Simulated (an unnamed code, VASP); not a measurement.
# One calculation of ZnSe, two programs

```
CELL_PARAMETERS angstrom
3.90230 0.00000 0.00000
-1.95115 3.37949 0.00000
0.00000 0.00000 28.00000
ATOMIC_POSITIONS crystal
Zn 0.33333 0.66667 0.50462
Se 0.66667 0.33333 0.49538
```

Change from the starting cell: biaxial strain -0.040, atoms relaxed.

Alike in both runs: task relaxation of the atoms; functional PBE; dispersion D3(BJ); k mesh 9 × 9 × 1; occupations gaussian, width 0.02 eV; no spin polarisation.

```csv
,VASP,unnamed code
version,VASP 6.6.1,unnamed code
potentials or method,"VASP PAW PBE potentials, release 64 (Zn, Se), cutoff 450 eV","scalar-relativistic, plane waves, PAW"
valence electrons in the cell,18,28
```

|  | VASP | unnamed code | unnamed code less VASP |
| --- | --- | --- | --- |
| gap on the k mesh at the Fermi level, each at its own relaxed structure (eV) | 2.21 | 2.22 | +0.009 |

VASP's potentials hold 18 valence electrons a cell and the unnamed code's 28, so a difference there can come from the potentials and not from the codes. The unnamed code's warnings: stress scf threshold loose.
